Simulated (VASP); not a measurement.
# InSb (I-4m2) in VASP: notebook

Runs on InSb. Level: PBEsol. Tasks: single point.

All numbers are computed with VASP 6.6.1; they aren't measurements. Logs are shortened: lines on timing, memory, paths and dates and some standing lists are left out, and cuts for length are marked.

### Step 1. The cell of the first run

Symmetry: I-4m2, No. 119, tetragonal system. The conventional cell has a = 4.443 Å, b = 4.443 Å, c = 6.673 Å, α = 90.00°, β = 90.00°, γ = 90.00°. In (site symmetry -4m2) has 4 Sb at 2.78 Å within 3.7 Å. Within 3.7 Å of Sb (site symmetry -4m2) lie 4 In at 2.78 Å.

### Step 2. Single point, PBEsol (strain -0.030 along x and y, +0.030 along z)

Input file INCAR:

```
SYSTEM = InSb
PREC     = Accurate       ! precision mode
ENCUT    = 520            ! plane-wave cutoff, eV
EDIFF    = 1E-6           ! SCF threshold, eV
ISMEAR   = 0              ! smearing method
SIGMA    = 0.15           ! smearing width, eV
LREAL    = .FALSE.        ! projectors in reciprocal space
LASPH    = .TRUE.         ! aspherical terms in the spheres
NELM     = 80             ! most SCF steps
ALGO     = Normal         ! electronic algorithm
ISIF     = 2              ! what is computed and relaxed
LWAVE    = .FALSE.        ! write WAVECAR
LCHARG   = .FALSE.        ! write CHGCAR
GGA      = PS             ! functional
NBANDS   = 16             ! bands
```

Input file KPOINTS:

```
Automatic mesh
0
G
  12 12 12
  0 0 0
```

Input file POSCAR:

```
InSb
1.0
    0.0000000000      3.1419270000      3.3362730000
    3.1419270000      0.0000000000      3.3362730000
    3.1419270000      3.1419270000      0.0000000000
In Sb
1 1
Direct
    0.0000000000      0.0000000000      0.0000000000
    0.7500000000      0.7500000000      0.7500000000
```

Potentials or basis: VASP PAW PBE potentials, release 64 (In_d, Sb).

On the command line:

```bash
cat potpaw_PBE.64/In_d/POTCAR potpaw_PBE.64/Sb/POTCAR > POTCAR
mpirun -np 1 vasp_std > vasp.out
```

OUTCAR:

```text
SYSTEM = InSb
   PREC = Accurate
   ENCUT = 520
   EDIFF = 1E-6
   ISMEAR = 0
   LREAL = .FALSE.
   LASPH = .TRUE.
   NELM = 80
   ISIF = 2
   GGA = PS

 ion  position               nearest neighbor table
   1  0.000  0.000  0.000-   2 2.78   2 2.78   2 2.78   2 2.78
   2  0.750  0.750  0.750-   1 2.78   1 2.78   1 2.78   1 2.78

  LATTYP: Found a body centered tetragonal cell.
 ALAT       =     4.4433557754
 C/A-ratio  =     1.5016906899

  Lattice vectors:

 A1 = (  -3.1419270000,   0.0000000000,   3.3362730000)
 A2 = (   3.1419270000,   0.0000000000,   3.3362730000)
 A3 = (   0.0000000000,   3.1419270000,  -3.3362730000)

Analysis of symmetry for initial positions (statically):
=====================================================================
 Subroutine PRICEL returns:
 Original cell was already a primitive cell.

 Routine SETGRP: Setting up the symmetry group for a
 body centered tetragonal supercell.

 Subroutine GETGRP returns: Found  8 space group operations
 (whereof  8 operations were pure point group operations)
 out of a pool of 16 trial point group operations.

The static configuration has the point symmetry D_2d.

Analysis of symmetry for dynamics (positions and initial velocities):
=====================================================================
 Subroutine PRICEL returns:
 Original cell was already a primitive cell.

 Routine SETGRP: Setting up the symmetry group for a
 body centered tetragonal supercell.

 Subroutine GETGRP returns: Found  8 space group operations
 (whereof  8 operations were pure point group operations)
 out of a pool of 16 trial point group operations.

The dynamic configuration has the point symmetry D_2d.

 Subroutine INISYM returns: Found  8 space group operations
 (whereof  8 operations are pure point group operations),
 and found     1 'primitive' translations

----------------------------------------------------------------------------------------

                                     Primitive cell

  volume of cell :      65.8694

  direct lattice vectors                    reciprocal lattice vectors
     0.000000000  3.141927000  3.336273000    -0.159138007  0.159138007  0.149867832
     3.141927000  0.000000000  3.336273000     0.159138007 -0.159138007  0.149867832
     3.141927000  3.141927000  0.000000000     0.159138007  0.159138007 -0.149867832

  length of vectors
     4.582840037  4.582840037  4.443355775     0.270388937  0.270388937  0.270388937

  position of ions in fractional coordinates (direct lattice)
     0.000000000  0.000000000  0.000000000
     0.750000000  0.750000000  0.750000000

[... 78 lines left out ...]
   EDIFFG = 0.1E-04   stopping-criterion for IOM
   NSW    =      0    number of steps for IOM
   IBRION =     -1    ionic relax: 0-MD 1-quasi-New 2-CG
   NFREE  =      0    steps in history (QN), initial steepest desc. (CG)
   ISIF   =      2    stress and relaxation
   ISYM   =      2    0-nonsym 1-usesym 2-fastsym
   POTIM  = 0.5000    time-step for ionic-motion
   TEBEG  =    0.0;   TEEND  =   0.0 temperature during run
   PSTRESS=    0.0 pullay stress
   NELECT =      18.0000    total number of electrons
   NUPDOWN=      -1.0000    fix difference up-down
   EMIN   =  10.00;   EMAX   =-10.00  energy-range for DOS
   EFERMI =   0.00;   METHOD = LEGACY
   ISMEAR =     0;   SIGMA  =   0.15  broadening in eV -4-tet -1-fermi 0-gaus
   EFERMI_NEDOS =   21; number of points for ismear=-14 and -15
   IALGO  =     38    algorithm
   IMIX   =      4    mixing-type and parameters
     AMIX     =   0.40;   BMIX     =  1.00
     AMIX_MAG =   1.60;   BMIX_MAG =  1.00
  volume/ion in A,a.u.               =      32.93       222.25
  Fermi-wavevector in a.u.,A,eV,Ry     =   1.062358  2.007566 15.355610  1.128605
  Thomas-Fermi vector in A             =   2.197806
   LORBIT       =      0    0 simple, 1 ext, 2 COOP (PROOUT), +10 PAW based schemes
   GGA     = PS    functional components
   LHFCALC =     F    Hartree Fock is set to
   AEXX    =    0.0000 exact exchange contribution
   IVDW    =     0    specifies the selected vdW correction
   LEPSILON=     F    determine dielectric tensor
   LRPA    =     F    only Hartree local field effects (RPA)
 non-spin polarized calculation
 Gauss-broadening in eV      SIGMA  =   0.15
  energy-cutoff  :      520.00
  volume of cell :       65.87
 maximum number of plane-waves:      1805
 NGX is ok and might be reduce to    36

 number of electron      17.9999999 magnetization

 Free energy of the ion-electron system (eV)
  ---------------------------------------------------
  ext. energy  EPLUGINS =         0.00000000
  ---------------------------------------------------
  free energy    TOTEN  =        -7.66089321 eV

  energy without entropy =       -7.66066254  energy(sigma->0) =       -7.66077787

 E-fermi :   5.4962     XC(G=0):  -9.0088

 val. band max:        5.4138818080   @ k =   0.0000   0.0000   0.0000
 cond. band min:       5.7844305236   @ k =   0.5000   0.0000   0.0000
 fundamental gap:      0.3705487156
 Fermi energy:         5.4961584203

 k-point     1 :       0.0000    0.0000    0.0000
  band No.  band energies     occupation
      1      -9.3187      2.00000
      2      -9.3066      2.00000
      3      -9.3066      2.00000
      4      -9.2182      2.00000
      5      -9.2139      2.00000
      6      -5.6461      2.00000
[... 433 lines left out ...]
      3      -9.2795      2.00000
      4      -9.2202      2.00000
      5      -9.2114      2.00000
      6      -4.0305      2.00000
[... 8 lines left out ...]
     15      13.5689      0.00000
     16      13.8067      0.00000

 [... further k-points ...]

------------------------ aborting loop because EDIFF is reached ----------------------------------------

  FORCE on cell =-STRESS in cart. coord.  units (eV):
  Direction    XX          YY          ZZ          XY          YZ          ZX
  --------------------------------------------------------------------------------------
  -------------------------------------------------------------------------------------
  Total        1.2331877      1.2331877      0.4767840      0.0000000      0.0000000      0.0000000
  in kB       29.9954934     29.9954934     11.5970747      0.0000000      0.0000000      0.0000000
  external PRESSURE =      23.8626872 kB  Pullay stress =       0.0000000 kB

 VOLUME and BASIS-vectors are now :
 -----------------------------------------------------------------------------
  energy-cutoff  :      520.00
  volume of cell :       65.87
      direct lattice vectors                 reciprocal lattice vectors
     0.000000000  3.141927000  3.336273000    -0.159138007  0.159138007  0.149867832
     3.141927000  0.000000000  3.336273000     0.159138007 -0.159138007  0.149867832
     3.141927000  3.141927000  0.000000000     0.159138007  0.159138007 -0.149867832

 POSITION                                       TOTAL-FORCE (eV/Angst)
 -----------------------------------------------------------------------------------
      0.00000      0.00000      0.00000        -0.000000     -0.000000     -0.000000
      4.71289      4.71289      5.00441         0.000000      0.000000      0.000000
 -----------------------------------------------------------------------------------
    total drift:                                0.000000      0.000000      0.000000

  FREE ENERGIE OF THE ION-ELECTRON SYSTEM (eV)
  ---------------------------------------------------
  free  energy   TOTEN  =        -7.6608932099 eV

  energy  without entropy=       -7.6606625376  energy(sigma->0) =       -7.66077787
```

It took 3.4 min on 1 thread of Intel Xeon Platinum 8375C at 2.90GHz (Ice Lake), shared host; peak memory 0.33 GiB.

Results:

```
Free energy            : -7.6609 eV
Pressure               : 2.4 GPa
Band gap on the k mesh : zero (filled and empty bands touch)
```

Stress tensor (GPa, compression positive):
```
3.00 0.00 0.00
0.00 3.00 0.00
0.00 0.00 1.16
```

Levels at points of the mesh, in eV from the Fermi level:
```csv
k point,band 6,band 7,band 8,band 9,band 10,band 11,band 12,band 13
"(0.00, 0.00, 0.00)",-11.14,-0.42,-0.29,-0.08,-0.08,2.71,2.71,2.84
"(0.50, 0.00, 0.00)",-9.68,-6.00,-1.46,-1.04,0.29,3.48,3.75,5.77
"(0.50, 0.50, 0.00)",-9.16,-6.46,-2.35,-2.35,1.23,1.36,8.08,8.08
"(0.50, 0.00, 0.50)",-8.97,-6.18,-2.69,-2.66,0.90,0.91,7.85,8.07
```

Caveat: the cell differs from its parent crystal (strain -0.030 along x and y, +0.030 along z); semilocal functionals underestimate gaps, and a narrow one can read as zero; the PAW data sets were made with another functional, which shifts forces and pressure a little; spin-orbit coupling is left out, which moves the levels of the heavy elements.

[end of part 1 of 2]

The gap in the log of VASP goes by the Fermi energy; the results here count the filled bands.